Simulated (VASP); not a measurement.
Write the native input for VASP 6.6.1 that does the following.

```yaml
Task: single point
Functional: LDA
Potentials_or_basis: VASP PAW LDA potentials, release 64 (Mn_pv, Co)
Cutoff: 520 eV
k_mesh: 10 × 10 × 10
Occupations: fermi-dirac, width 0.02 eV
Spin: no spin polarisation
Dipole_correction: no
Further_INCAR_settings: ALGO = Normal; EDIFF = 1e-06; NBANDS = 18
```

The structure of MnCo lies in POSCAR:

```
MnCo
1.0
    2.8536000000      0.0000000000      0.0000000000
    0.0000000000      2.8536000000      0.0000000000
    0.0000000000      0.0000000000      2.8536000000
Mn Co
1 1
Direct
    0.0000000000      0.0000000000      0.0000000000
    0.5000000000      0.5000000000      0.5000000000
```

These files were run (other wordings do the same):

INCAR

```
PREC = Accurate ; ENCUT = 520
EDIFF = 1E-6 ; ISMEAR = -1
SIGMA = 0.02 ; LREAL = F
LASPH = T ; NELM = 80
ALGO = Normal ; ISIF = 2
LWAVE = F ; LCHARG = F
GGA = CA ; NBANDS = 18
```

KPOINTS

```
Automatic mesh
0
Gamma
  10 10 10
```

Potentials or basis: VASP PAW LDA potentials, release 64 (Mn_pv, Co).

Launch:

```bash
$ cat potpaw_LDA.64/Mn_pv/POTCAR potpaw_LDA.64/Co/POTCAR > POTCAR
$ mpirun -np 1 vasp_std > vasp.out
```

Results of the run:

The pressure is -32.9 GPa and the band gap on the k mesh is zero (band 11 reaches 9.74 eV, above the bottom of band 12 at 8.40 eV).

Caveat: the run has no spin polarisation.

Run time: 24 s on 1 thread of AMD EPYC 7R13 Processor (Zen 3), on a shared host, peak memory 0.11 GiB.
